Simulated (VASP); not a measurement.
# CsH (Pm-3m) in VASP: notebook

CsH is run at these levels: r2SCAN; tasks: relaxation of cell and atoms, single point.

All numbers are computed with VASP 6.6.1; they aren't measurements. Logs are shortened: lines on timing, memory, paths and dates and some standing lists are left out, and cuts for length are marked.

**1. The cell of the first run**

The structure is cubic, space group Pm-3m (No. 221). Conventional cell: a = 3.818 Å, b = 3.818 Å, c = 3.818 Å, α = 90.00°, β = 90.00°, γ = 90.00°. Within 4.3 Å of Cs (site symmetry m-3m) lie 8 H at 3.31 Å and 6 Cs at 3.82 Å. Within 4.3 Å of H (site symmetry m-3m) lie 8 Cs at 3.31 Å and 6 H at 3.82 Å.

**2. Relaxation of cell and atoms, r2SCAN**

The input, POSCAR:

```
CsH
1.0
    3.8184090000      0.0000000000      0.0000000000
    0.0000000000      3.8184090000      0.0000000000
    0.0000000000      0.0000000000      3.8184090000
Cs H
1 1
Direct
    0.0000000000      0.0000000000      0.0000000000
    0.5000000000      0.5000000000      0.5000000000
```

The input, INCAR.step1:

```
SYSTEM = CsH
ALGO = Normal ; EDIFF = 1E-5
EDIFFG = -0.005 ; ENCUT = 550
GGA = PE ; GGA_COMPAT = .FALSE.
IBRION = 2 ; ISIF = 3
ISMEAR = 0 ; LASPH = .TRUE.
LCHARG = .FALSE. ; LREAL = .FALSE.
LWAVE = .TRUE. ; NELM = 120
NELMIN = 4 ; NSW = 100
PREC = Accurate ; SIGMA = 0.01
```

The input, INCAR.step2:

```
SYSTEM = CsH
ALGO = Normal ; EDIFF = 1E-7
EDIFFG = -0.01 ; ENCUT = 550
GGA_COMPAT = .FALSE. ; IBRION = 2
ISIF = 3 ; ISMEAR = 0
ISTART = 1 ; LASPH = .TRUE.
LCHARG = .FALSE. ; LMIXTAU = .TRUE.
LREAL = .FALSE. ; LWAVE = .FALSE.
METAGGA = R2SCAN ; NELM = 120
NELMIN = 4 ; NSW = 80
PREC = Accurate ; SIGMA = 0.01
```

The input, KPOINTS:

```
k-points
0
G
  6 6 6
  0 0 0
```

Potentials or basis: VASP PAW PBE potentials, release 64 (Cs_sv, H).

Command:

```sh
cat potpaw_PBE.64/Cs_sv/POTCAR potpaw_PBE.64/H/POTCAR > POTCAR
cp INCAR.step1 INCAR
mpirun -np 1 vasp_std > vasp.out
cp INCAR.step2 INCAR
mpirun -np 1 vasp_std > vasp.out
```

OUTCAR:

```text
SYSTEM = CsH
   EDIFF = 1E-7
   EDIFFG = -0.01
   ENCUT = 550
   IBRION = 2
   ISIF = 3
   ISMEAR = 0
   ISTART = 1
   LASPH = .TRUE.
   LREAL = .FALSE.
   METAGGA = R2SCAN
   NELM = 120
   NELMIN = 4
   NSW = 80
   PREC = Accurate

 ion  position               nearest neighbor table
   1  0.000  0.000  0.000-
   2  0.500  0.500  0.500-

  LATTYP: Found a simple cubic cell.
 ALAT       =     3.8184090000

  Lattice vectors:

 A1 = (   3.8184090000,   0.0000000000,   0.0000000000)
 A2 = (   0.0000000000,   3.8184090000,   0.0000000000)
 A3 = (   0.0000000000,   0.0000000000,   3.8184090000)

Analysis of symmetry for initial positions (statically):
=====================================================================
 Subroutine PRICEL returns:
 Original cell was already a primitive cell.

 Routine SETGRP: Setting up the symmetry group for a
 simple cubic supercell.

 Subroutine GETGRP returns: Found 48 space group operations
 (whereof 48 operations were pure point group operations)
 out of a pool of 48 trial point group operations.

The static configuration has the point symmetry O_h .

Analysis of symmetry for dynamics (positions and initial velocities):
=====================================================================
 Subroutine PRICEL returns:
 Original cell was already a primitive cell.

 Routine SETGRP: Setting up the symmetry group for a
 simple cubic supercell.

 Subroutine GETGRP returns: Found 48 space group operations
 (whereof 48 operations were pure point group operations)
 out of a pool of 48 trial point group operations.

The dynamic configuration has the point symmetry O_h .

 Subroutine INISYM returns: Found 48 space group operations
 (whereof 48 operations are pure point group operations),
 and found     1 'primitive' translations

----------------------------------------------------------------------------------------

                                     Primitive cell

  volume of cell :      55.6733

  direct lattice vectors                    reciprocal lattice vectors
     3.818409000  0.000000000  0.000000000     0.261889179  0.000000000  0.000000000
     0.000000000  3.818409000  0.000000000     0.000000000  0.261889179  0.000000000
     0.000000000  0.000000000  3.818409000     0.000000000  0.000000000  0.261889179

  length of vectors
     3.818409000  3.818409000  3.818409000     0.261889179  0.261889179  0.261889179
[... 81 lines left out ...]
   NFREE  =      1    steps in history (QN), initial steepest desc. (CG)
   ISIF   =      3    stress and relaxation
   ISYM   =      2    0-nonsym 1-usesym 2-fastsym
   POTIM  = 0.5000    time-step for ionic-motion
   TEBEG  =    0.0;   TEEND  =   0.0 temperature during run
   PSTRESS=    0.0 pullay stress
   NELECT =      10.0000    total number of electrons
   NUPDOWN=      -1.0000    fix difference up-down
   EMIN   =  10.00;   EMAX   =-10.00  energy-range for DOS
   EFERMI =   0.00;   METHOD = LEGACY
   ISMEAR =     0;   SIGMA  =   0.01  broadening in eV -4-tet -1-fermi 0-gaus
   EFERMI_NEDOS =   21; number of points for ismear=-14 and -15
   IALGO  =     38    algorithm
   IMIX   =      4    mixing-type and parameters
     AMIX     =   0.40;   BMIX     =  1.00
     AMIX_MAG =   1.60;   BMIX_MAG =  1.00
  volume/ion in A,a.u.               =      27.84       187.85
  Fermi-wavevector in a.u.,A,eV,Ry     =   0.923689  1.745519 11.608507  0.853201
  Thomas-Fermi vector in A             =   2.049353
   LORBIT       =      0    0 simple, 1 ext, 2 COOP (PROOUT), +10 PAW based schemes
   METAGGA = R2SCAN    functional components
   LHFCALC =     F    Hartree Fock is set to
   AEXX    =    0.0000 exact exchange contribution
   IVDW    =     0    specifies the selected vdW correction
   LEPSILON=     F    determine dielectric tensor
   LRPA    =     F    only Hartree local field effects (RPA)
 conjugate gradient relaxation of ions
 non-spin polarized calculation
 Gauss-broadening in eV      SIGMA  =   0.01
  energy-cutoff  :      550.00
  volume of cell :       55.67
 maximum number of plane-waves:      1654
 NGX is ok and might be reduce to    30

 number of electron      10.0000003 magnetization

 Free energy of the ion-electron system (eV)
  ---------------------------------------------------
  ext. energy  EPLUGINS =         0.00000000
  ---------------------------------------------------
  free energy    TOTEN  =       -28.95667785 eV

  energy without entropy =      -28.95667785  energy(sigma->0) =      -28.95667785

 E-fermi :   0.5847     XC(G=0):  -8.2732

 val. band max:        0.4751636166   @ k =   0.5000   0.5000   0.5000
 cond. band min:       3.6264070584   @ k =   0.5000   0.5000   0.5000
 fundamental gap:      3.1512434418
 Fermi energy:         0.5847458015

 k-point     1 :       0.0000    0.0000    0.0000
  band No.  band energies     occupation
      1     -22.0092      2.00000
      2      -7.6985      2.00000
      3      -7.6985      2.00000
      4      -7.6985      2.00000
      5      -1.4232      2.00000
      6       4.2825      0.00000
      7       4.2825      0.00000
      8       8.4507      0.00000
      9      10.4506      0.00000
[... 217 lines left out ...]
 k-point    20 :       0.5000    0.5000    0.5000
  band No.  band energies     occupation
      1     -21.5411      2.00000
      2      -8.6828      2.00000
      3      -8.6828      2.00000
      4      -8.6828      2.00000
      5       0.4752      2.00000
      6       3.6264      0.00000
      7       3.6264      0.00000
      8       3.6264      0.00000
      9      12.7206      0.00000

------------------------ aborting loop because EDIFF is reached ----------------------------------------

  FORCE on cell =-STRESS in cart. coord.  units (eV):
  Direction    XX          YY          ZZ          XY          YZ          ZX
  --------------------------------------------------------------------------------------
  -------------------------------------------------------------------------------------
  Total        0.0084814      0.0084814      0.0084814      0.0000000      0.0000000      0.0000000
  in kB        0.2440803      0.2440803      0.2440803      0.0000000      0.0000000      0.0000000
  external PRESSURE =       0.2440803 kB  Pullay stress =       0.0000000 kB

 VOLUME and BASIS-vectors are now :
 -----------------------------------------------------------------------------
  energy-cutoff  :      550.00
  volume of cell :       55.67
      direct lattice vectors                 reciprocal lattice vectors
     3.818409000  0.000000000  0.000000000     0.261889179  0.000000000  0.000000000
     0.000000000  3.818409000  0.000000000     0.000000000  0.261889179  0.000000000
     0.000000000  0.000000000  3.818409000     0.000000000  0.000000000  0.261889179

 POSITION                                       TOTAL-FORCE (eV/Angst)
 -----------------------------------------------------------------------------------
      0.00000      0.00000      0.00000         0.000000      0.000000      0.000000
      1.90920      1.90920      1.90920         0.000000      0.000000      0.000000
 -----------------------------------------------------------------------------------
    total drift:                                0.000000      0.000000     -0.000000

  FREE ENERGIE OF THE ION-ELECTRON SYSTEM (eV)
  ---------------------------------------------------
  free  energy   TOTEN  =       -28.9566778457 eV

  energy  without entropy=      -28.9566778457  energy(sigma->0) =      -28.95667785

 reached required accuracy - stopping structural energy minimisation
```

OUTCAR.step1:

```text
SYSTEM = CsH
   EDIFF = 1E-5
   EDIFFG = -0.005
   ENCUT = 550
   GGA = PE
   IBRION = 2
   ISIF = 3
   ISMEAR = 0
   LASPH = .TRUE.
   LREAL = .FALSE.
   NELM = 120
   NELMIN = 4
   NSW = 100
   PREC = Accurate

[... 272 lines left out ...]

 k-point     1 :       0.0000    0.0000    0.0000
  band No.  band energies     occupation
      1     -21.2752      2.00000
      2      -7.4126      2.00000
      3      -7.4126      2.00000
      4      -7.4126      2.00000
      5      -1.3667      2.00000
      6       3.9317      0.00000
      7       3.9317      0.00000
      8       7.4747      0.00000
      9       9.7701      0.00000
[... 255 lines left out ...]
  FREE ENERGIE OF THE ION-ELECTRON SYSTEM (eV)
  ---------------------------------------------------
  free  energy   TOTEN  =        -4.4472966236 eV

  energy  without entropy=       -4.4472966236  energy(sigma->0) =       -4.44729662

 reached required accuracy - stopping structural energy minimisation
```

It took 68 s on 1 thread of Intel Xeon (Emerald Rapids), shared host; peak memory 0.17 GiB.

Results:

| Item | Value |
| --- | --- |
| Free energy | -28.9567 eV |
| Pressure after relaxing | 0.0 GPa |
| Band gap on the k mesh | 3.15 eV |

Final structure:
```yaml
crystal:
  lattice:
    - [3.81841, 0.00000, 0.00000]
    - [0.00000, 3.81841, 0.00000]
    - [0.00000, 0.00000, 3.81841]
  atoms:
    - { symbol: Cs, position: [0.00000, 0.00000, 0.00000] }
    - { symbol: H, position: [0.50000, 0.50000, 0.50000] }
```

Caveat: the relaxation stopped at its first step, so nothing moved; the PAW data sets were made with another functional, which shifts forces and pressure a little; spin-orbit coupling is left out, which moves the levels of the heavy elements. A k mesh can miss the band edges.

**3. Single point, r2SCAN**

POSCAR is that of step 2.

The input, INCAR.step1:

```
SYSTEM = CsH
PREC     = Accurate       ! precision mode
ENCUT    = 550            ! plane-wave cutoff, eV
ISMEAR   = 0              ! smearing method
SIGMA    = 0.01           ! smearing width, eV
LREAL    = .FALSE.        ! projectors in reciprocal space
LASPH    = .TRUE.         ! aspherical terms in the spheres
NELM     = 120            ! most SCF steps
NBANDS   = 12             ! bands
GGA      = PE             ! functional
ALGO     = Normal         ! electronic algorithm
EDIFF    = 1E-5           ! SCF threshold, eV
LWAVE    = .TRUE.         ! write WAVECAR
LCHARG   = .FALSE.        ! write CHGCAR
GGA_COMPAT= .FALSE.
```

The input, INCAR.step2:

```
SYSTEM = CsH
PREC     = Accurate       ! precision mode
ENCUT    = 550            ! plane-wave cutoff, eV
EDIFF    = 1E-6           ! SCF threshold, eV
ISMEAR   = 0              ! smearing method
SIGMA    = 0.01           ! smearing width, eV
LREAL    = .FALSE.        ! projectors in reciprocal space
LASPH    = .TRUE.         ! aspherical terms in the spheres
NELM     = 120            ! most SCF steps
ALGO     = Normal         ! electronic algorithm
ISIF     = 2              ! what is computed and relaxed
LWAVE    = .FALSE.        ! write WAVECAR
LCHARG   = .FALSE.        ! write CHGCAR
METAGGA  = R2SCAN         ! meta-GGA
LMIXTAU  = .TRUE.       
NBANDS   = 12             ! bands
ISTART   = 1            
GGA_COMPAT= .FALSE.
```

The input, KPOINTS:

```
regular mesh
0
G
  6 6 6
  0 0 0
```

Potentials or basis: VASP PAW PBE potentials, release 64 (Cs_sv, H).

Command:

```sh
cat potpaw_PBE.64/Cs_sv/POTCAR potpaw_PBE.64/H/POTCAR > POTCAR
cp INCAR.step1 INCAR
mpirun -np 1 vasp_std > vasp.out
cp INCAR.step2 INCAR
mpirun -np 1 vasp_std > vasp.out
```

Wall time 44 s (1 thread of Intel Xeon (Emerald Rapids), shared host); peak memory 0.17 GiB.

The run converged. Its results:

```
Free energy            : -28.9567 eV
Pressure               : 0.0 GPa
Band gap on the k mesh : 3.15 eV
```

Levels at points of the mesh, in eV from the valence-band top:
| k point | band 3 | band 4 | band 5 | band 6 | band 7 | band 8 |
| --- | --- | --- | --- | --- | --- | --- |
| (0.00, 0.00, 0.00) | -8.17 | -8.17 | -1.90 | 3.81 | 3.81 | 7.98 |
| (0.50, 0.00, 0.00) | -8.02 | -8.02 | -0.25 | 3.21 | 4.60 | 6.60 |
| (0.50, 0.50, 0.00) | -9.38 | -7.88 | -1.23 | 4.99 | 6.85 | 7.42 |
| (0.50, 0.50, 0.50) | -9.16 | -9.16 | 0.00 | 3.15 | 3.15 | 3.15 |

Caveat: the PAW data sets were made with another functional, which shifts forces and pressure a little; spin-orbit coupling is left out, which moves the levels of the heavy elements.
